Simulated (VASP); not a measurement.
# Al4Pt (F-43m) in VASP: single point with PBE

Aim: the single point of Al4Pt with PBE.

Program: VASP 6.6.1. These are calculated values, not measurements. Logs are shortened: lines on timing, memory, paths and dates and some standing lists are left out, and cuts for length are marked.

## Step 1: The cell of the first run

The structure is cubic, space group F-43m (No. 216). Conventional cell: a = 7.228 Å, b = 7.228 Å, c = 7.228 Å, α = 90.00°, β = 90.00°, γ = 90.00°. Al (site symmetry 3m) has 6 Al at 2.55 to 2.56 Å and 3 Pt at 3.00 Å within 3.4 Å. Pt (site symmetry -43m) has 12 Al at 3.00 Å within 3.9 Å.

## Step 2: Single point, PBE

POSCAR reads:

```
Al4Pt
1.0
    0.0000000000      3.6140283732      3.6140283732
    3.6140283732      0.0000000000      3.6140283732
    3.6140283732      3.6140283732      0.0000000000
Al Pt
4 1
Direct
    0.1250713989      0.6247858034      0.1250713989
    0.1250713989      0.1250713989      0.1250713989
    0.6247858034      0.1250713989      0.1250713989
    0.1250713989      0.1250713989      0.6247858034
    0.5000000000      0.5000000000      0.5000000000
```

INCAR.step1 reads:

```
SYSTEM = Al4Pt
PREC = Accurate
ENCUT = 400
EDIFF = 1E-6
ISMEAR = 0
SIGMA = 0.1
LREAL = .False.
LASPH = .True.
NELM = 120
ALGO = Normal
ISIF = 2
LWAVE = .False.
LCHARG = .True.
LMAXMIX = 4
GGA = PE
NBANDS = 19
GGA_COMPAT = .False.
NEDOS = 2001
LORBIT = 11
```

KPOINTS.step1 reads:

```
regular mesh
0
Gamma
  10 10 10
  0 0 0
```

INCAR.step2 reads:

```
SYSTEM = Al4Pt
PREC = Accurate
ENCUT = 400
EDIFF = 1E-6
ISMEAR = -5
SIGMA = 0.1
LREAL = .False.
LASPH = .True.
NELM = 120
ALGO = Normal
ISIF = 2
LWAVE = .False.
LCHARG = .False.
LMAXMIX = 4
GGA = PE
LORBIT = 11
NEDOS = 1001
ICHARG = 11
GGA_COMPAT = .False.
```

KPOINTS.step2 reads:

```
regular mesh
0
Gamma
  15 15 15
  0 0 0
```

Potentials or basis: VASP PAW PBE potentials, release 64 (Al, Pt).

Run with:

```console
> cat potpaw_PBE.64/Al/POTCAR potpaw_PBE.64/Pt/POTCAR > POTCAR
> cp INCAR.step1 INCAR
> cp KPOINTS.step1 KPOINTS
> mpirun -np 1 vasp_std > vasp.out
> cp INCAR.step2 INCAR
> cp KPOINTS.step2 KPOINTS
> mpirun -np 1 vasp_std > vasp.out
```

OUTCAR:

```text
SYSTEM = Al4Pt
   PREC = Accurate
   ENCUT = 400
   EDIFF = 1E-6
   ISMEAR = -5
   LREAL = .False.
   LASPH = .True.
   NELM = 120
   ISIF = 2
   GGA = PE
   LORBIT = 11
   ICHARG = 11

 ion  position               nearest neighbor table
   1  0.125  0.625  0.125-   2 2.55   3 2.55   4 2.55   4 2.56   2 2.56   3 2.56   5 3.00   5 3.00
                             5 3.00
   2  0.125  0.125  0.125-   1 2.55   3 2.55   4 2.55   4 2.56   1 2.56   3 2.56   5 3.00   5 3.00
                             5 3.00
   3  0.625  0.125  0.125-   1 2.55   2 2.55   4 2.55   2 2.56   4 2.56   1 2.56   5 3.00   5 3.00
                             5 3.00
   4  0.125  0.125  0.625-   1 2.55   2 2.55   3 2.55   2 2.56   1 2.56   3 2.56   5 3.00   5 3.00
                             5 3.00
   5  0.500  0.500  0.500-   1 3.00   3 3.00   4 3.00   2 3.00   2 3.00   2 3.00   1 3.00   4 3.00
                             3 3.00   1 3.00   3 3.00   4 3.00

  LATTYP: Found a face centered cubic cell.
 ALAT       =     7.2280567464

  Lattice vectors:

 A1 = (   0.0000000000,   3.6140283732,   3.6140283732)
 A2 = (   3.6140283732,   0.0000000000,   3.6140283732)
 A3 = (   3.6140283732,   3.6140283732,   0.0000000000)

Analysis of symmetry for initial positions (statically):
=====================================================================
 Subroutine PRICEL returns:
 Original cell was already a primitive cell.

 Routine SETGRP: Setting up the symmetry group for a
 face centered cubic supercell.

 Subroutine GETGRP returns: Found 24 space group operations
 (whereof 24 operations were pure point group operations)
 out of a pool of 48 trial point group operations.

The static configuration has the point symmetry T_d .

Analysis of symmetry for dynamics (positions and initial velocities):
=====================================================================
 Subroutine PRICEL returns:
 Original cell was already a primitive cell.

 Routine SETGRP: Setting up the symmetry group for a
 face centered cubic supercell.

 Subroutine GETGRP returns: Found 24 space group operations
 (whereof 24 operations were pure point group operations)
 out of a pool of 48 trial point group operations.

The dynamic configuration has the point symmetry T_d .

 Subroutine INISYM returns: Found 24 space group operations
 (whereof 24 operations are pure point group operations),
 and found     1 'primitive' translations

----------------------------------------------------------------------------------------

                                     Primitive cell

  volume of cell :      94.4071

  direct lattice vectors                    reciprocal lattice vectors
     0.000000000  3.614028373  3.614028373    -0.138349772  0.138349772  0.138349772
     3.614028373  0.000000000  3.614028373     0.138349772 -0.138349772  0.138349772
     3.614028373  3.614028373  0.000000000     0.138349772  0.138349772 -0.138349772

  length of vectors
     5.111007940  5.111007940  5.111007940     0.239628834  0.239628834  0.239628834

  position of ions in fractional coordinates (direct lattice)
     0.125071399  0.624785803  0.125071399
     0.125071399  0.125071399  0.125071399
     0.624785803  0.125071399  0.125071399
     0.125071399  0.125071399  0.624785803
     0.500000000  0.500000000  0.500000000

  ion indices of the primitive-cell ions
   primitive index   ion index
                 1           1
                 2           2
                 3           3
                 4           4
                 5           5

----------------------------------------------------------------------------------------

 KPOINTS: regular mesh

Automatic generation of k-mesh.
 Grid dimensions read from file:
 generate k-points for:   15   15   15

 Generating k-lattice:

  Cartesian coordinates                     Fractional coordinates (reciprocal lattice)
    -0.009223318  0.009223318  0.009223318     0.066666667  0.000000000  0.000000000
     0.009223318 -0.009223318  0.009223318     0.000000000  0.066666667  0.000000000
     0.009223318  0.009223318 -0.009223318     0.000000000  0.000000000  0.066666667

  Length of vectors
     0.015975256  0.015975256  0.015975256

  Shift w.r.t. Gamma in fractional coordinates (k-lattice)
     0.000000000  0.000000000  0.000000000

 TETIRR: Found    484 inequivalent tetrahedra from    20250

 Subroutine IBZKPT returns following result:
 ===========================================

 Found    120 irreducible k-points:

 Following reciprocal coordinates:
            Coordinates               Weight
  0.000000  0.000000  0.000000      1.000000
  0.066667  0.000000  0.000000      8.000000
  0.133333  0.000000  0.000000      8.000000
  0.200000  0.000000  0.000000      8.000000
  0.266667  0.000000  0.000000      8.000000
  0.333333  0.000000  0.000000      8.000000
[... 16 lines left out ...]
  0.133333  0.133333  0.000000      6.000000
  0.200000  0.133333  0.000000     24.000000
 [... further k-points ...]
   k-points           NKPTS =    120   k-points in BZ     NKDIM =    120   number of bands    NBANDS=     15
   number of dos      NEDOS =   1001   number of ions     NIONS =      5
   total plane-waves  NPLWV =  46656
   dimension x,y,z NGX =    36 NGY =   36 NGZ =   36
   dimension x,y,z NGXF=    72 NGYF=   72 NGZF=   72
   ions per type =               4   1
   NGX,Y,Z   is equivalent  to a cutoff of  11.71, 11.71, 11.71 a.u.
   NGXF,Y,Z  is equivalent  to a cutoff of  23.42, 23.42, 23.42 a.u.
 SYSTEM =  Al4Pt
   PREC   = accura    normal or accurate (medium, high low for compatibility)
   ISTART =      0    job   : 0-new  1-cont  2-samecut
   ICHARG =     11    charge: 1-file 2-atom 10-const
   ISPIN  =      1    spin polarized calculation?
   LNONCOLLINEAR =      F non collinear calculations
   LSORBIT =      F    spin-orbit coupling
   LASPH  =      T    aspherical Exc in radial PAW
   ENCUT  =  400.0 eV  29.40 Ry    5.42 a.u.   8.33  8.33  8.33*2*pi/ulx,y,z
   NELM   =    120;   NELMIN=  2; NELMDL=  0     # of ELM steps
   EDIFF  = 0.1E-05   stopping-criterion for ELM
   LREAL  =      F    real-space projection
   EDIFFG = 0.1E-04   stopping-criterion for IOM
   NSW    =      0    number of steps for IOM
   IBRION =     -1    ionic relax: 0-MD 1-quasi-New 2-CG
   NFREE  =      0    steps in history (QN), initial steepest desc. (CG)
   ISIF   =      2    stress and relaxation
   ISYM   =      2    0-nonsym 1-usesym 2-fastsym
   POTIM  = 0.5000    time-step for ionic-motion
   TEBEG  =    0.0;   TEEND  =   0.0 temperature during run
   PSTRESS=    0.0 pullay stress
   NELECT =      22.0000    total number of electrons
   NUPDOWN=      -1.0000    fix difference up-down
   EMIN   =  10.00;   EMAX   =-10.00  energy-range for DOS
   EFERMI =   0.00;   METHOD = LEGACY
   ISMEAR =    -5;   SIGMA  =   0.10  broadening in eV -4-tet -1-fermi 0-gaus
   EFERMI_NEDOS =   21; number of points for ismear=-14 and -15
   IALGO  =     38    algorithm
   IMIX   =      4    mixing-type and parameters
     AMIX     =   0.40;   BMIX     =  1.00
     AMIX_MAG =   1.60;   BMIX_MAG =  1.00
  volume/ion in A,a.u.               =      18.88       127.42
  Fermi-wavevector in a.u.,A,eV,Ry     =   1.007428  1.903764 13.808714  1.014912
  Thomas-Fermi vector in A             =   2.140233
   LORBIT       =     11    0 simple, 1 ext, 2 COOP (PROOUT), +10 PAW based schemes
   GGA     = PE    functional components
   LHFCALC =     F    Hartree Fock is set to
   AEXX    =    0.0000 exact exchange contribution
   IVDW    =     0    specifies the selected vdW correction
   LEPSILON=     F    determine dielectric tensor
   LRPA    =     F    only Hartree local field effects (RPA)
 non-spin polarized calculation
 Fermi weights with tetrahedron method with Bloechl corrections
  energy-cutoff  :      400.00
  volume of cell :       94.41
 maximum number of plane-waves:      1739
 NGX is ok and might be reduce to    36

 number of electron      21.9999998 magnetization

 Free energy of the ion-electron system (eV)
  ---------------------------------------------------
  ext. energy  EPLUGINS =         0.00000000
  ---------------------------------------------------
  free energy    TOTEN  =       -20.48378444 eV

  energy without entropy =      -20.48378444  energy(sigma->0) =      -20.48378444

 E-fermi :   6.7461     XC(G=0):  -9.9409

 val. band max:        6.8304061884   @ k =  -0.2667   0.2000   0.0000
 cond. band min:       6.6496187250   @ k =  -0.2000   0.0667   0.0000
 fundamental gap:     -0.1807874634
 Fermi energy:         6.7460903434

 k-point     1 :       0.0000    0.0000    0.0000
  band No.  band energies     occupation
      1      -3.8155      2.00000
      2       2.0589      2.00000
      3       2.6039      2.00000
      4       2.6039      2.00000
      5       2.6039      2.00000
      6       3.0826      2.00000
      7       3.0826      2.00000
      8       4.9366      2.00000
      9       4.9366      2.00000
     10       4.9366      2.00000
     11       5.8761      2.00000
     12       7.0947      0.00000
     13       7.0947      0.00000
     14       7.0947      0.00000
     15       9.5268      0.00000

 k-point     2 :       0.0667    0.0000    0.0000
  band No.  band energies     occupation
      1      -3.7810      2.00000
      2       1.8883      2.00000
      3       2.6045      2.00000
      4       2.6045      2.00000
      5       2.6404      2.00000
      6       3.0572      2.00000
      7       3.0572      2.00000
      8       4.7848      2.00000
      9       4.9849      2.00000
     10       4.9849      2.00000
     11       6.0209      2.00000
     12       7.0876      0.00000
     13       7.0876      0.00000
     14       7.2756      0.00000
     15       9.1407      0.00000

 k-point     3 :       0.1333    0.0000    0.0000
  band No.  band energies     occupation
      1      -3.6780      2.00000
      2       1.4982      2.00000
      3       2.5909      2.00000
      4       2.5909      2.00000
      5       2.6423      2.00000
      6       3.0145      2.00000
      7       3.0145      2.00000
      8       4.5513      2.00000
      9       5.1024      2.00000
     10       5.1024      2.00000
     11       6.2774      2.00000
     12       7.0510      0.00000
     13       7.0510      0.00000
     14       7.7279      0.00000
     15       8.7684      0.00000
[... 343 lines left out ...]
 k-point    23 :       0.1333    0.1333    0.0000
  band No.  band energies     occupation
      1      -3.6321      2.00000
      2       1.3945      2.00000
      3       2.5390      2.00000
      4       2.5390      2.00000
      5       2.6474      2.00000
      6       2.9891      2.00000
      7       3.1309      2.00000
      8       4.7407      2.00000
      9       4.7408      2.00000
     10       4.8103      2.00000
     11       6.6215      2.00000
     12       7.3353      0.00000
     13       7.3781      0.00000
     14       7.3782      0.00000
     15       8.1288      0.00000

 k-point    24 :       0.2000    0.1333    0.0000
  band No.  band energies     occupation
      1      -3.5080      2.00000
      2       1.0781      2.00000
      3       2.3468      2.00000
      4       2.5023      2.00000
      5       2.7094      2.00000
      6       3.0146      2.00000
      7       3.1500      2.00000
      8       4.4933      2.00000
      9       4.6831      2.00000
     10       4.9471      2.00000
     11       6.6839      2.00000
     12       7.1762      0.00000
     13       7.4954      0.00000
     14       7.8089      0.00000
     15       8.2515      0.00000

 [... further k-points ...]

------------------------ aborting loop because EDIFF is reached ----------------------------------------

  FORCE on cell =-STRESS in cart. coord.  units (eV):
  Direction    XX          YY          ZZ          XY          YZ          ZX
  --------------------------------------------------------------------------------------
  -------------------------------------------------------------------------------------
  Total       -0.0675395     -0.0675395     -0.0675395      0.0000000      0.0000000      0.0000000
  in kB       -1.1462096     -1.1462096     -1.1462096      0.0000000      0.0000000      0.0000000
  external PRESSURE =      -1.1462096 kB  Pullay stress =       0.0000000 kB

 VOLUME and BASIS-vectors are now :
 -----------------------------------------------------------------------------
  energy-cutoff  :      400.00
  volume of cell :       94.41
      direct lattice vectors                 reciprocal lattice vectors
     0.000000000  3.614028373  3.614028373    -0.138349772  0.138349772  0.138349772
     3.614028373  0.000000000  3.614028373     0.138349772 -0.138349772  0.138349772
     3.614028373  3.614028373  0.000000000     0.138349772  0.138349772 -0.138349772

 POSITION                                       TOTAL-FORCE (eV/Angst)
 -----------------------------------------------------------------------------------
      2.71001      0.90402      2.71001         0.003652     -0.003652      0.003652
      0.90402      0.90402      0.90402        -0.003652     -0.003652     -0.003652
      0.90402      2.71001      2.71001        -0.003652      0.003652      0.003652
      2.71001      2.71001      0.90402         0.003652      0.003652     -0.003652
      3.61403      3.61403      3.61403         0.000000      0.000000      0.000000
 -----------------------------------------------------------------------------------
    total drift:                               -0.000047     -0.000047     -0.000047

  FREE ENERGIE OF THE ION-ELECTRON SYSTEM (eV)
  ---------------------------------------------------
  free  energy   TOTEN  =       -20.4837844353 eV

  energy  without entropy=      -20.4837844353  energy(sigma->0) =      -20.48378444

 total charge

# of ion       s       p       d       tot
------------------------------------------
    1        0.429   0.389   0.000   0.818
    2        0.429   0.389   0.000   0.818
    3        0.429   0.389   0.000   0.818
    4        0.429   0.389   0.000   0.818
    5        0.585   0.408   8.017   9.010
--------------------------------------------------
tot          2.301   1.962   8.017  12.281
```

It took 3.7 min on 1 thread of Intel Xeon 8259CL, shared host; peak memory 0.27 GiB.

What came out:

- Valence electrons inside the program's atomic spheres: Al 0.82; Pt 9.01

Levels at points of the mesh, in eV from the Fermi level:
| k point | band 8 | band 9 | band 10 | band 11 | band 12 | band 13 | band 14 | band 15 |
| --- | --- | --- | --- | --- | --- | --- | --- | --- |
| (0.00, 0.00, 0.00) | -1.81 | -1.81 | -1.81 | -0.87 | 0.35 | 0.35 | 0.35 | 2.78 |

Caveat: spin-orbit coupling is left out, which moves the levels of the heavy elements.
